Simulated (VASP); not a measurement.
Input of a VASP 6.6.1 run:

File INCAR:

```
SYSTEM = MgCl2
GGA = PE
ISMEAR = 0
SIGMA = 0.03
LWAVE = .FALSE.
LCHARG = .FALSE.
ISIF = 0
PREC = Accurate
LASPH = .TRUE.
LREAL = .FALSE.
ALGO = Normal
EDIFF = 1E-8
NELM = 120
GGA_COMPAT = .FALSE.
ENCUT = 590
EFERMI = MIDGAP
NELMDL = -8
NBANDS = 30
ADDGRID = .FALSE.
```

KPOINTS

```
k-points
0
Gamma
  1 1 1
```

Contents of POSCAR:

```
MgCl2
1.0
   10.0000000000      0.0000000000      0.0000000000
    0.0000000000     14.0000000000      0.0000000000
    0.0000000000      0.0000000000     10.0000000000
Cl Mg
2 1
Direct
    0.5480150000      0.6489714300      0.5507400000
    0.4545850000      0.3540285700      0.4560600000
    0.5010850000      0.5015428600      0.5073500000
```

Potentials or basis: VASP PAW PBE potentials, release 64 (Cl, Mg).

Launch:

```bash
$ cat potpaw_PBE.64/Cl/POTCAR potpaw_PBE.64/Mg/POTCAR > POTCAR
$ mpirun -np 1 vasp_gam > vasp.out
```

Q: Predict the largest force.

A: 0.238 eV/Å.

Q: Predict the gap between the frontier levels.

A: 5.08 eV.

Forces on the atoms (eV/Å):
```
Cl   0.054  0.223  0.065
Cl  -0.009 -0.019  0.005
Mg  -0.045 -0.204 -0.070
```

Caveat: the cell differs from its parent crystal (last atom moved by 0.04 Å along z).

The PBE single point behind this (3 atoms in its input) took 3.8 min of wall time on one MPI rank of Intel Xeon Platinum 8488C (Sapphire Rapids). The host was shared with other jobs.
